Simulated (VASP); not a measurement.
# Be (P-1) in VASP: single point with PBEsol

Aim: the single point of Be with PBEsol.

Program: VASP 6.6.1. These are calculated values, not measurements. Logs are shortened: lines on timing, memory, paths and dates and some standing lists are left out, and cuts for length are marked.

### 1 The cell of the first run

The typed cell holds 1 atom: a = 2.169 Å, b = 2.150 Å, c = 2.150 Å, α = 109.69°, β = 110.51°, γ = 107.94°.

### 2 Single point, PBEsol

Contents of INCAR:

```
SYSTEM = Be
  ALGO = Normal
  EDIFF = 1E-6
  ENCUT = 600
  GGA = PS
  GGA_COMPAT = .False.
  ISIF = 2
  ISMEAR = -5
  LASPH = .True.
  LCHARG = .False.
  LREAL = .False.
  LWAVE = .False.
  NBANDS = 7
  NELM = 120
  PREC = Accurate
  SIGMA = 0.15
```

Contents of KPOINTS:

```
k-points
0
Gamma
  18 18 18
  0 0 0
```

Contents of POSCAR:

```
Be
1.0
   -1.2391407339      1.2392402725      1.2787399538
    1.2377373124     -1.2237555325      1.2618517923
    1.2381470357      1.2227618343     -1.2632552139
Be
1
Direct
    0.0000000000      0.0000000000      0.0000000000
```

Potentials or basis: VASP PAW PBE potentials, release 64 (Be).

Run with:

```
cat potpaw_PBE.64/Be/POTCAR > POTCAR
mpirun -np 1 vasp_std > vasp.out
```

OUTCAR:

```text
SYSTEM = Be
   EDIFF = 1E-6
   ENCUT = 600
   GGA = PS
   ISIF = 2
   ISMEAR = -5
   LASPH = .True.
   LREAL = .False.
   NELM = 120
   PREC = Accurate

 ion  position               nearest neighbor table
   1  0.000  0.000  0.000-

  LATTYP: Found a triclinic cell.
 ALAT       =     2.1666513246
 B/A-ratio  =     1.6108959782
 C/A-ratio  =     1.0012756194
 COS(alpha) =     0.0001385746
 COS(beta)  =     0.3479232937
 COS(gamma) =     0.8101033847

  Lattice vectors:

 A1 = (   1.2367436142,   1.2382465743,   1.2773365322)
 A2 = (   2.4748906499,   2.4610084086,   0.0140813183)
 A3 = (  -1.2391407339,   1.2392402725,   1.2787399538)

Analysis of symmetry for initial positions (statically):
=====================================================================
 Subroutine PRICEL returns:
 Original cell was already a primitive cell.

 Routine SETGRP: Setting up the symmetry group for a
 triclinic supercell.

 Subroutine GETGRP returns: Found  2 space group operations
 (whereof  2 operations were pure point group operations)
 out of a pool of  2 trial point group operations.

The static configuration has the point symmetry S_2 .

Analysis of symmetry for dynamics (positions and initial velocities):
=====================================================================
 Subroutine PRICEL returns:
 Original cell was already a primitive cell.

 Routine SETGRP: Setting up the symmetry group for a
 triclinic supercell.

 Subroutine GETGRP returns: Found  2 space group operations
 (whereof  2 operations were pure point group operations)
 out of a pool of  2 trial point group operations.

The dynamic configuration has the point symmetry S_2 .

 Subroutine INISYM returns: Found  2 space group operations
 (whereof  2 operations are pure point group operations),
 and found     1 'primitive' translations

----------------------------------------------------------------------------------------

                                     Primitive cell

  volume of cell :       7.7430

  direct lattice vectors                    reciprocal lattice vectors
    -1.239140734  1.239240273  1.278739954     0.000383748  0.403713524  0.391148692
     1.237737312 -1.223755533  1.261851792     0.404118405 -0.002313986  0.393846426
     1.238147036  1.222761834 -1.263255214     0.404057899  0.406350751 -0.002253480

  length of vectors
     2.169415147  2.149846786  2.150341443     0.562122812  0.564297835  0.573052176

  position of ions in fractional coordinates (direct lattice)
     0.000000000  0.000000000  0.000000000

  ion indices of the primitive-cell ions
   primitive index   ion index
                 1           1

----------------------------------------------------------------------------------------

 KPOINTS: k-points

Automatic generation of k-mesh.
 Grid dimensions read from file:
 generate k-points for:   18   18   18

 Generating k-lattice:

  Cartesian coordinates                     Fractional coordinates (reciprocal lattice)
     0.000021319  0.022428529  0.021730483     0.055555556  0.000000000  0.000000000
     0.022451022 -0.000128555  0.021880357     0.000000000  0.055555556 -0.000000000
     0.022447661  0.022575042 -0.000125193     0.000000000 -0.000000000  0.055555556

  Length of vectors
     0.031229045  0.031349880  0.031836232

  Shift w.r.t. Gamma in fractional coordinates (k-lattice)
     0.000000000  0.000000000  0.000000000

 TETIRR: Found  17496 inequivalent tetrahedra from    34992

 Subroutine IBZKPT returns following result:
 ===========================================

 Found   2920 irreducible k-points:

 Following reciprocal coordinates:
            Coordinates               Weight
  0.000000  0.000000  0.000000      1.000000
  0.055556  0.000000  0.000000      2.000000
  0.111111  0.000000  0.000000      2.000000
  0.166667  0.000000  0.000000      2.000000
  0.222222  0.000000  0.000000      2.000000
  0.277778  0.000000  0.000000      2.000000
[... 16 lines left out ...]
 -0.333333  0.055556 -0.000000      2.000000
 -0.277778  0.055556 -0.000000      2.000000
 [... further k-points ...]
   k-points           NKPTS =   2920   k-points in BZ     NKDIM =   2920   number of bands    NBANDS=      7
   number of dos      NEDOS =    301   number of ions     NIONS =      1
   total plane-waves  NPLWV =   5832
   dimension x,y,z NGX =    18 NGY =   18 NGZ =   18
   dimension x,y,z NGXF=    36 NGYF=   36 NGZF=   36
   ions per type =               1
   NGX,Y,Z   is equivalent  to a cutoff of  13.79, 13.92, 13.92 a.u.
   NGXF,Y,Z  is equivalent  to a cutoff of  27.59, 27.84, 27.83 a.u.
 SYSTEM =  Be
   PREC   = accura    normal or accurate (medium, high low for compatibility)
   ISTART =      0    job   : 0-new  1-cont  2-samecut
   ICHARG =      2    charge: 1-file 2-atom 10-const
   ISPIN  =      1    spin polarized calculation?
   LNONCOLLINEAR =      F non collinear calculations
   LSORBIT =      F    spin-orbit coupling
   LASPH  =      T    aspherical Exc in radial PAW
   ENCUT  =  600.0 eV  44.10 Ry    6.64 a.u.   4.33  4.29  4.29*2*pi/ulx,y,z
   NELM   =    120;   NELMIN=  2; NELMDL= -5     # of ELM steps
   EDIFF  = 0.1E-05   stopping-criterion for ELM
   LREAL  =      F    real-space projection
   EDIFFG = 0.1E-04   stopping-criterion for IOM
   NSW    =      0    number of steps for IOM
   IBRION =     -1    ionic relax: 0-MD 1-quasi-New 2-CG
   NFREE  =      0    steps in history (QN), initial steepest desc. (CG)
   ISIF   =      2    stress and relaxation
   ISYM   =      2    0-nonsym 1-usesym 2-fastsym
   POTIM  = 0.5000    time-step for ionic-motion
   TEBEG  =    0.0;   TEEND  =   0.0 temperature during run
   PSTRESS=    0.0 pullay stress
   NELECT =       2.0000    total number of electrons
   NUPDOWN=      -1.0000    fix difference up-down
   EMIN   =  10.00;   EMAX   =-10.00  energy-range for DOS
   EFERMI =   0.00;   METHOD = LEGACY
   ISMEAR =    -5;   SIGMA  =   0.15  broadening in eV -4-tet -1-fermi 0-gaus
   EFERMI_NEDOS =   21; number of points for ismear=-14 and -15
   IALGO  =     38    algorithm
   IMIX   =      4    mixing-type and parameters
     AMIX     =   0.40;   BMIX     =  1.00
     AMIX_MAG =   1.60;   BMIX_MAG =  1.00
  volume/ion in A,a.u.               =       7.74        52.25
  Fermi-wavevector in a.u.,A,eV,Ry     =   1.042596  1.970220 14.789609  1.087006
  Thomas-Fermi vector in A             =   2.177268
   LORBIT       =      0    0 simple, 1 ext, 2 COOP (PROOUT), +10 PAW based schemes
   GGA     = PS    functional components
   LHFCALC =     F    Hartree Fock is set to
   AEXX    =    0.0000 exact exchange contribution
   IVDW    =     0    specifies the selected vdW correction
   LEPSILON=     F    determine dielectric tensor
   LRPA    =     F    only Hartree local field effects (RPA)
 non-spin polarized calculation
 Fermi weights with tetrahedron method with Bloechl corrections
  energy-cutoff  :      600.00
  volume of cell :        7.74
 maximum number of plane-waves:       268
 NGX is ok and might be reduce to    18

 number of electron       2.0000000 magnetization

 Free energy of the ion-electron system (eV)
  ---------------------------------------------------
  ext. energy  EPLUGINS =         0.00000000
  ---------------------------------------------------
  free energy    TOTEN  =        -3.89964585 eV

  energy without entropy =       -3.89964585  energy(sigma->0) =       -3.89964585

 E-fermi :   8.1393     XC(G=0): -10.6820

 val. band max:        8.3784163980   @ k =  -0.3333   0.4444   0.3889
 cond. band min:       7.6567056778   @ k =   0.1667   0.2778   0.2778
 fundamental gap:     -0.7217107202
 Fermi energy:         8.1392957020

 k-point     1 :       0.0000    0.0000    0.0000
  band No.  band energies     occupation
      1      -4.2709      2.00000
      2      27.4062      0.00000
      3      27.6961      0.00000
      4      27.8558      0.00000
      5      38.5473      0.00000
      6      38.7268      0.00000
      7      39.9614      0.00000

 k-point     2 :       0.0556    0.0000    0.0000
  band No.  band energies     occupation
      1      -4.1642      2.00000
      2      26.8250      0.00000
      3      27.2760      0.00000
      4      27.7036      0.00000
      5      37.2593      0.00000
      6      37.8236      0.00000
      7      40.0887      0.00000

 k-point     3 :       0.1111    0.0000    0.0000
  band No.  band energies     occupation
      1      -3.8440      2.00000
      2      25.0482      0.00000
      3      26.2575      0.00000
      4      27.3229      0.00000
      5      35.3980      0.00000
      6      35.9879      0.00000
      7      39.8434      0.00000

 k-point     4 :       0.1667    0.0000    0.0000
  band No.  band energies     occupation
      1      -3.3103      2.00000
      2      22.4026      0.00000
      3      25.0268      0.00000
      4      26.7626      0.00000
      5      34.1882      0.00000
      6      34.4045      0.00000
      7      39.5032      0.00000

 k-point     5 :       0.2222    0.0000    0.0000
  band No.  band energies     occupation
      1      -2.5644      2.00000
      2      19.4069      0.00000
      3      23.8233      0.00000
      4      26.1006      0.00000
      5      32.6207      0.00000
      6      34.0383      0.00000
      7      39.7183      0.00000

 k-point     6 :       0.2778    0.0000    0.0000
  band No.  band energies     occupation
      1      -1.6125      2.00000
      2      16.4076      0.00000
      3      22.7643      0.00000
      4      25.4315      0.00000
      5      31.3236      0.00000
      6      34.0430      0.00000
      7      40.4044      0.00000

 k-point     7 :       0.3333    0.0000    0.0000
  band No.  band energies     occupation
      1      -0.4732      2.00000
      2      13.5882      0.00000
      3      21.9070      0.00000
      4      24.8375      0.00000
      5      30.3090      0.00000
      6      34.2623      0.00000
      7      41.4511      0.00000
[... 121 lines left out ...]
 k-point    20 :       0.5000    0.0556    0.0000
  band No.  band energies     occupation
      1       2.5682      2.00000
      2       8.4920      0.00000
      3      20.4512      0.00000
      4      23.1545      0.00000
      5      30.2616      0.00000
      6      35.0354      0.00000
      7      44.1090      0.00000

 k-point    21 :      -0.4444    0.0556   -0.0000
  band No.  band energies     occupation
      1       1.5505      2.00000
      2      10.0064      0.00000
      3      20.7257      0.00000
      4      23.3508      0.00000
      5      30.5043      0.00000
      6      34.7651      0.00000
      7      43.0645      0.00000

 k-point    22 :      -0.3889    0.0556   -0.0000
  band No.  band energies     occupation
      1       0.2602      2.00000
      2      12.2862      0.00000
      3      21.2430      0.00000
      4      23.7525      0.00000
      5      30.9974      0.00000
      6      34.4005      0.00000
      7      41.8512      0.00000

 k-point    23 :      -0.3333    0.0556   -0.0000
  band No.  band energies     occupation
      1      -0.9617      2.00000
      2      14.9642      0.00000
      3      21.9919      0.00000
      4      24.3346      0.00000
      5      31.7250      0.00000
      6      34.0890      0.00000
      7      40.7209      0.00000

 k-point    24 :      -0.2778    0.0556   -0.0000
  band No.  band energies     occupation
      1      -2.0155      2.00000
      2      17.8860      0.00000
      3      22.9519      0.00000
      4      25.0518      0.00000
      5      32.6550      0.00000
      6      33.9617      0.00000
      7      39.8442      0.00000

 [... further k-points ...]

------------------------ aborting loop because EDIFF is reached ----------------------------------------

  FORCE on cell =-STRESS in cart. coord.  units (eV):
  Direction    XX          YY          ZZ          XY          YZ          ZX
  --------------------------------------------------------------------------------------
  -------------------------------------------------------------------------------------
  Total        0.0345478      0.0583886     -0.0274977      0.0045668     -0.1309461      0.0057987
  in kB        7.1486602     12.0818152     -5.6898412      0.9449556    -27.0954518      1.1998712
  external PRESSURE =       4.5135447 kB  Pullay stress =       0.0000000 kB

 VOLUME and BASIS-vectors are now :
 -----------------------------------------------------------------------------
  energy-cutoff  :      600.00
  volume of cell :        7.74
      direct lattice vectors                 reciprocal lattice vectors
    -1.239140734  1.239240273  1.278739954     0.000383748  0.403713524  0.391148692
     1.237737312 -1.223755533  1.261851792     0.404118405 -0.002313986  0.393846426
     1.238147036  1.222761834 -1.263255214     0.404057899  0.406350751 -0.002253480

 POSITION                                       TOTAL-FORCE (eV/Angst)
 -----------------------------------------------------------------------------------
      0.00000      0.00000      0.00000         0.000000      0.000000      0.000000
 -----------------------------------------------------------------------------------
    total drift:                               -0.000000     -0.000000      0.000000

  FREE ENERGIE OF THE ION-ELECTRON SYSTEM (eV)
  ---------------------------------------------------
  free  energy   TOTEN  =        -3.8996458456 eV

  energy  without entropy=       -3.8996458456  energy(sigma->0) =       -3.89964585
```

Wall time 2.1 min (1 thread of Intel Xeon 8481C, shared host); peak memory 0.29 GiB.

Results:

```
Free energy            : -3.8996 eV
Pressure               : 0.5 GPa
Band gap on the k mesh : zero (bands 1 and 2 overlap by 4.72 eV)
```

Stress tensor (GPa, compression positive):
```
 0.71  0.09  0.12
 0.09  1.21 -2.71
 0.12 -2.71 -0.57
```

Levels at points of the mesh, in eV from the Fermi level:
| k point | band 1 | band 2 | band 3 | band 4 |
| --- | --- | --- | --- | --- |
| (0.00, 0.00, 0.00) | -12.41 | 19.27 | 19.56 | 19.72 |
| (0.50, 0.00, 0.00) | -5.52 | 0.12 | 12.63 | 15.85 |
| (0.00, 0.50, 0.00) | -5.47 | 0.22 | 12.58 | 15.96 |
| (0.50, 0.50, 0.00) | -5.24 | 0.59 | 11.88 | 14.95 |
| (0.00, 0.00, 0.50) | -5.22 | 0.61 | 11.85 | 14.94 |
| (0.50, 0.00, 0.50) | -5.49 | 0.19 | 12.61 | 15.97 |
| (0.00, 0.50, 0.50) | -5.34 | 0.43 | 12.31 | 15.67 |
| (0.50, 0.50, 0.50) | 3.17 | 4.18 | 4.42 | 9.41 |

Caveat: the PAW data sets were made with another functional, which shifts forces and pressure a little; tetrahedron occupations give inexact forces and stress in metals.
